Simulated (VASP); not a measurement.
# TePb (Fm-3m) in VASP: single point with PBE+D3(BJ)

Aim: the single point of TePb with PBE+D3(BJ).

Program: VASP 6.6.1. These are calculated values, not measurements. Logs are shortened: lines on timing, memory, paths and dates and some standing lists are left out, and cuts for length are marked.

### Step 1. The cell of the first run

The structure is cubic, space group Fm-3m (No. 225). Conventional cell: a = 6.542 Å, b = 6.542 Å, c = 6.542 Å, α = 90.00°, β = 90.00°, γ = 90.00°. Te (site symmetry m-3m) has 6 Pb at 3.27 Å within 4.3 Å. Within 4.3 Å of Pb (site symmetry m-3m) lie 6 Te at 3.27 Å.

### Step 2. Single point, PBE+D3(BJ)

INCAR

```
PREC = Accurate
ENCUT = 500
EDIFF = 1E-6
ISMEAR = 0
SIGMA = 0.1
LREAL = False
LASPH = True
NELM = 120
ALGO = Normal
ISIF = 2
LWAVE = False
LCHARG = True
GGA = PE
IVDW = 12
LELF = True
LVHAR = True
NBANDS = 17
GGA_COMPAT = False
```

KPOINTS

```
regular mesh
0
Gamma
  4 4 4
```

POSCAR

```
TePb
1.0
    0.0000000000      3.2708969100      3.2708969100
    3.2708969100      0.0000000000      3.2708969100
    3.2708969100      3.2708969100      0.0000000000
Te Pb
1 1
Direct
    0.0000000000      0.0000000000      0.0000000000
    0.5000000000      0.5000000000      0.5000000000
```

Potentials or basis: VASP PAW PBE potentials, release 64 (Te, Pb_d).

The run is started by

```sh
cat potpaw_PBE.64/Te/POTCAR potpaw_PBE.64/Pb_d/POTCAR > POTCAR
mpirun -np 1 vasp_std > vasp.out
```

OUTCAR:

```text
PREC = Accurate
   ENCUT = 500
   EDIFF = 1E-6
   ISMEAR = 0
   LREAL = False
   LASPH = True
   NELM = 120
   ISIF = 2
   GGA = PE
   IVDW = 12
 IVDW          = 12

 ion  position               nearest neighbor table
   1  0.000  0.000  0.000-   2 3.27   2 3.27   2 3.27   2 3.27   2 3.27   2 3.27
   2  0.500  0.500  0.500-   1 3.27   1 3.27   1 3.27   1 3.27   1 3.27   1 3.27

  LATTYP: Found a face centered cubic cell.
 ALAT       =     6.5417938200

  Lattice vectors:

 A1 = (   0.0000000000,   3.2708969100,   3.2708969100)
 A2 = (   3.2708969100,   0.0000000000,   3.2708969100)
 A3 = (   3.2708969100,   3.2708969100,   0.0000000000)

Analysis of symmetry for initial positions (statically):
=====================================================================
 Subroutine PRICEL returns:
 Original cell was already a primitive cell.

 Routine SETGRP: Setting up the symmetry group for a
 face centered cubic supercell.

 Subroutine GETGRP returns: Found 48 space group operations
 (whereof 48 operations were pure point group operations)
 out of a pool of 48 trial point group operations.

The static configuration has the point symmetry O_h .

Analysis of symmetry for dynamics (positions and initial velocities):
=====================================================================
 Subroutine PRICEL returns:
 Original cell was already a primitive cell.

 Routine SETGRP: Setting up the symmetry group for a
 face centered cubic supercell.

 Subroutine GETGRP returns: Found 48 space group operations
 (whereof 48 operations were pure point group operations)
 out of a pool of 48 trial point group operations.

The dynamic configuration has the point symmetry O_h .

 Subroutine INISYM returns: Found 48 space group operations
 (whereof 48 operations are pure point group operations),
 and found     1 'primitive' translations

----------------------------------------------------------------------------------------

                                     Primitive cell

  volume of cell :      69.9891

  direct lattice vectors                    reciprocal lattice vectors
     0.000000000  3.270896910  3.270896910    -0.152863271  0.152863271  0.152863271
     3.270896910  0.000000000  3.270896910     0.152863271 -0.152863271  0.152863271
     3.270896910  3.270896910  0.000000000     0.152863271  0.152863271 -0.152863271

  length of vectors
     4.625746771  4.625746771  4.625746771     0.264766952  0.264766952  0.264766952

  position of ions in fractional coordinates (direct lattice)
     0.000000000  0.000000000  0.000000000
     0.500000000  0.500000000  0.500000000

  ion indices of the primitive-cell ions
   primitive index   ion index
                 1           1
                 2           2

----------------------------------------------------------------------------------------

 KPOINTS: regular mesh

Automatic generation of k-mesh.
 Grid dimensions read from file:
 generate k-points for:    4    4    4

 Generating k-lattice:

  Cartesian coordinates                     Fractional coordinates (reciprocal lattice)
    -0.038215818  0.038215818  0.038215818     0.250000000  0.000000000  0.000000000
     0.038215818 -0.038215818  0.038215818     0.000000000  0.250000000  0.000000000
     0.038215818  0.038215818 -0.038215818     0.000000000  0.000000000  0.250000000

  Length of vectors
     0.066191738  0.066191738  0.066191738

  Shift w.r.t. Gamma in fractional coordinates (k-lattice)
     0.000000000  0.000000000  0.000000000

 Subroutine IBZKPT returns following result:
 ===========================================

 Found      8 irreducible k-points:

 Following reciprocal coordinates:
            Coordinates               Weight
  0.000000  0.000000  0.000000      1.000000
  0.250000  0.000000  0.000000      8.000000
  0.500000  0.000000  0.000000      4.000000
  0.250000  0.250000  0.000000      6.000000
  0.500000  0.250000  0.000000     24.000000
 -0.250000  0.250000  0.000000     12.000000
  0.500000  0.500000  0.000000      3.000000
 -0.250000  0.500000  0.250000      6.000000
   k-points           NKPTS =      8   k-points in BZ     NKDIM =      8   number of bands    NBANDS=     17
   number of dos      NEDOS =    301   number of ions     NIONS =      2
   total plane-waves  NPLWV =  46656
   dimension x,y,z NGX =    36 NGY =   36 NGZ =   36
   dimension x,y,z NGXF=    72 NGYF=   72 NGZF=   72
   ions per type =               1   1
   NGX,Y,Z   is equivalent  to a cutoff of  12.94, 12.94, 12.94 a.u.
   NGXF,Y,Z  is equivalent  to a cutoff of  25.88, 25.88, 25.88 a.u.
 SYSTEM =  unknown system
   PREC   = accura    normal or accurate (medium, high low for compatibility)
   ISTART =      0    job   : 0-new  1-cont  2-samecut
   ICHARG =      2    charge: 1-file 2-atom 10-const
   ISPIN  =      1    spin polarized calculation?
   LNONCOLLINEAR =      F non collinear calculations
   LSORBIT =      F    spin-orbit coupling
   LASPH  =      T    aspherical Exc in radial PAW
   ENCUT  =  500.0 eV  36.75 Ry    6.06 a.u.   8.43  8.43  8.43*2*pi/ulx,y,z
   NELM   =    120;   NELMIN=  2; NELMDL= -5     # of ELM steps
   EDIFF  = 0.1E-05   stopping-criterion for ELM
   LREAL  =      F    real-space projection
   EDIFFG = 0.1E-04   stopping-criterion for IOM
   NSW    =      0    number of steps for IOM
   IBRION =     -1    ionic relax: 0-MD 1-quasi-New 2-CG
   NFREE  =      0    steps in history (QN), initial steepest desc. (CG)
   ISIF   =      2    stress and relaxation
   ISYM   =      2    0-nonsym 1-usesym 2-fastsym
   POTIM  = 0.5000    time-step for ionic-motion
   TEBEG  =    0.0;   TEEND  =   0.0 temperature during run
   PSTRESS=    0.0 pullay stress
   NELECT =      20.0000    total number of electrons
   NUPDOWN=      -1.0000    fix difference up-down
   EMIN   =  10.00;   EMAX   =-10.00  energy-range for DOS
   EFERMI =   0.00;   METHOD = LEGACY
   ISMEAR =     0;   SIGMA  =   0.10  broadening in eV -4-tet -1-fermi 0-gaus
   EFERMI_NEDOS =   21; number of points for ismear=-14 and -15
   IALGO  =     38    algorithm
   IMIX   =      4    mixing-type and parameters
     AMIX     =   0.40;   BMIX     =  1.00
     AMIX_MAG =   1.60;   BMIX_MAG =  1.00
  volume/ion in A,a.u.               =      34.99       236.15
  Fermi-wavevector in a.u.,A,eV,Ry     =   1.078304  2.037700 15.820038  1.162740
  Thomas-Fermi vector in A             =   2.214239
   LORBIT       =      0    0 simple, 1 ext, 2 COOP (PROOUT), +10 PAW based schemes
   GGA     = PE    functional components
   LHFCALC =     F    Hartree Fock is set to
   AEXX    =    0.0000 exact exchange contribution
   IVDW    =    12    specifies the selected vdW correction
   LEPSILON=     F    determine dielectric tensor
   LRPA    =     F    only Hartree local field effects (RPA)
 non-spin polarized calculation
 Gauss-broadening in eV      SIGMA  =   0.10
  energy-cutoff  :      500.00
  volume of cell :       69.99
 maximum number of plane-waves:      1812
 NGX is ok and might be reduce to    36

 number of electron      20.0000001 magnetization

 Free energy of the ion-electron system (eV)
  ---------------------------------------------------
  ext. energy  EPLUGINS =         0.00000000
  ---------------------------------------------------
  free energy    TOTEN  =        -7.51429301 eV

  energy without entropy =       -7.51429301  energy(sigma->0) =       -7.51429301

 E-fermi :   5.5522     XC(G=0):  -9.1388

 val. band max:        5.1484263355   @ k =   0.5000   0.0000   0.0000
 cond. band min:       5.9568207521   @ k =   0.5000   0.0000   0.0000
 fundamental gap:      0.8083944166
 Fermi energy:         5.5522383966

 k-point     1 :       0.0000    0.0000    0.0000
  band No.  band energies     occupation
      1     -11.5159      2.00000
      2     -11.5159      2.00000
      3     -11.5091      2.00000
      4     -11.5091      2.00000
      5     -11.5091      2.00000
      6      -6.5649      2.00000
[... 9 lines left out ...]
     16      11.0354      0.00000
     17      12.6052      0.00000

 k-point     2 :       0.2500    0.0000    0.0000
  band No.  band energies     occupation
      1     -11.5218      2.00000
      2     -11.5218      2.00000
      3     -11.5078      2.00000
      4     -11.5019      2.00000
      5     -11.5019      2.00000
      6      -6.0738      2.00000
[... 9 lines left out ...]
     16      12.0972      0.00000
     17      15.2877      0.00000

 k-point     3 :       0.5000    0.0000    0.0000
  band No.  band energies     occupation
      1     -11.5283      2.00000
      2     -11.5283      2.00000
      3     -11.5067      2.00000
      4     -11.4941      2.00000
      5     -11.4941      2.00000
      6      -5.2244      2.00000
[... 9 lines left out ...]
     16      14.4084      0.00000
     17      14.4084      0.00000

 k-point     4 :       0.2500    0.2500    0.0000
  band No.  band energies     occupation
      1     -11.5368      2.00000
      2     -11.5132      2.00000
      3     -11.5111      2.00000
      4     -11.4984      2.00000
      5     -11.4984      2.00000
      6      -5.9229      2.00000
[... 9 lines left out ...]
     16      13.5811      0.00000
     17      13.5821      0.00000

 k-point     5 :       0.5000    0.2500    0.0000
  band No.  band energies     occupation
      1     -11.5462      2.00000
      2     -11.5166      2.00000
      3     -11.5090      2.00000
      4     -11.4948      2.00000
      5     -11.4912      2.00000
      6      -5.1400      2.00000
[... 9 lines left out ...]
     16      14.8220      0.00000
     17      15.5565      0.00000

 k-point     6 :      -0.2500    0.2500    0.0000
  band No.  band energies     occupation
      1     -11.5315      2.00000
      2     -11.5245      2.00000
      3     -11.5033      2.00000
      4     -11.4984      2.00000
      5     -11.4976      2.00000
      6      -5.3924      2.00000
[... 9 lines left out ...]
     16      13.7114      0.00000
     17      14.4925      0.00000

 k-point     7 :       0.5000    0.5000    0.0000
  band No.  band energies     occupation
      1     -11.5665      2.00000
      2     -11.5174      2.00000
      3     -11.5063      2.00000
      4     -11.4869      2.00000
      5     -11.4869      2.00000
      6      -5.0120      2.00000
[... 9 lines left out ...]
     16      15.8542      0.00000
     17      16.1235      0.00000

 k-point     8 :      -0.2500    0.5000    0.2500
  band No.  band energies     occupation
      1     -11.5514      2.00000
      2     -11.5169      2.00000
      3     -11.5026      2.00000
      4     -11.5026      2.00000
      5     -11.4868      2.00000
      6      -4.8652      2.00000
[... 9 lines left out ...]
     16      16.0447      0.00000
     17      16.1088      0.00000

------------------------ aborting loop because EDIFF is reached ----------------------------------------

 Edisp (eV)   -0.77487

 E8    (eV) :    -0.3754

  FORCE on cell =-STRESS in cart. coord.  units (eV):
  Direction    XX          YY          ZZ          XY          YZ          ZX
  --------------------------------------------------------------------------------------
  -------------------------------------------------------------------------------------
  Total      -0.57510    -0.57510    -0.57510     0.00000     0.00000    -0.00000
  in kB     -13.16509   -13.16509   -13.16509     0.00000     0.00000    -0.00000
  external pressure =      -13.17 kB  Pullay stress =        0.00 kB

 VOLUME and BASIS-vectors are now :
 -----------------------------------------------------------------------------
  energy-cutoff  :      500.00
  volume of cell :       69.99
      direct lattice vectors                 reciprocal lattice vectors
     0.000000000  3.270896910  3.270896910    -0.152863271  0.152863271  0.152863271
     3.270896910  0.000000000  3.270896910     0.152863271 -0.152863271  0.152863271
     3.270896910  3.270896910  0.000000000     0.152863271  0.152863271 -0.152863271

 POSITION                                       TOTAL-FORCE (eV/Angst)
 -----------------------------------------------------------------------------------
      0.00000      0.00000      0.00000         0.000000      0.000000      0.000000
      3.27090      3.27090      3.27090        -0.000000     -0.000000     -0.000000
 -----------------------------------------------------------------------------------
    total drift:                                0.000000      0.000000      0.000000

  FREE ENERGIE OF THE ION-ELECTRON SYSTEM (eV)
  ---------------------------------------------------
  free  energy   TOTEN  =        -8.2891599567 eV

  energy  without entropy=       -8.2891599562  energy(sigma->0) =       -8.28915996
```

Wall time 15 s (1 thread of Intel Xeon 8481C, shared host); peak memory 0.21 GiB.

Results:

- Free energy: -8.2892 eV
- Pressure: -1.3 GPa
- Band gap on the k mesh: 0.81 eV
- Dispersion energy per atom: -0.387 eV

Levels at points of the mesh, in eV from the valence-band top:
```
           k point  band 7  band 8  band 9  band 10  band 11  band 12  band 13  band 14
(0.00, 0.00, 0.00)   -5.68   -1.20   -1.20    -1.20     4.04     4.04     4.04     5.89
(0.50, 0.00, 0.00)   -8.39   -0.77   -0.77     0.00     0.81     1.37     1.37     8.35
(0.50, 0.50, 0.00)   -7.23   -4.21   -2.58    -2.58     3.45     5.35     5.35     6.50
```

Caveat: spin-orbit coupling is left out, which moves the levels of the heavy elements. A k mesh can miss the band edges.
